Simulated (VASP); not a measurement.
Here is a VASP 6.6.1 calculation.

The input INCAR:

```
ALGO = Fast ; EDIFF = 1E-6
ENCUT = 520 ; GGA = PS
ISIF = 2 ; ISMEAR = 0
KPAR = 4 ; LASPH = True
LCHARG = False ; LREAL = False
LWAVE = False ; NBANDS = 39
NELM = 60 ; PREC = Accurate
SIGMA = 0.15
```

Contents of KPOINTS:

```
k-points
0
Gamma
  21 21 5
```

File POSCAR:

```
Pt
1.0
   -1.9590303458     -1.9590303458      0.0000000000
    1.9590303458     -1.9590303458      0.0000000000
   -0.3918060692     -0.3918060692     11.7541820748
Pt
6
Direct
   -0.1833300000      0.0000000000      0.9166500000
    0.4833366667      0.5000000000      0.0833166667
   -0.0499966667      0.0000000000      0.2499833333
    0.4166700000      0.5000000000      0.4166500000
   -0.1166633333      0.0000000000      0.5833166667
    0.3500033333      0.5000000000      0.7499833333
```

Potentials or basis: VASP PAW PBE potentials, release 64 (Pt).

Run with:

```bash
$ cat potpaw_PBE.64/Pt/POTCAR > POTCAR
$ mpirun -np 4 vasp_std > vasp.out
```

Q: What does it give for the pressure?

A: 2.5 GPa.

Q: Predict the band gap on the k mesh.

A: Zero (bands 30 and 31 overlap by 1.30 eV).

Q: What does it give for the largest force?

A: 1.660 eV/Å.

Stress tensor (GPa, compression positive):
```
 0.92 -1.06  2.07
-1.06  0.92  2.07
 2.07  2.07  5.70
```

Caveat: the cell differs from its parent crystal (the part above a cut slid along it); the PAW data sets were made with another functional, which shifts forces and pressure a little; spin-orbit coupling is left out, which moves the levels of the heavy elements.

Run time: the PBEsol single point behind this (6 atoms in its input) took 15 min of wall time on 4 MPI ranks of virtual AMD Turin. The host was shared with other jobs, which can slow a run.
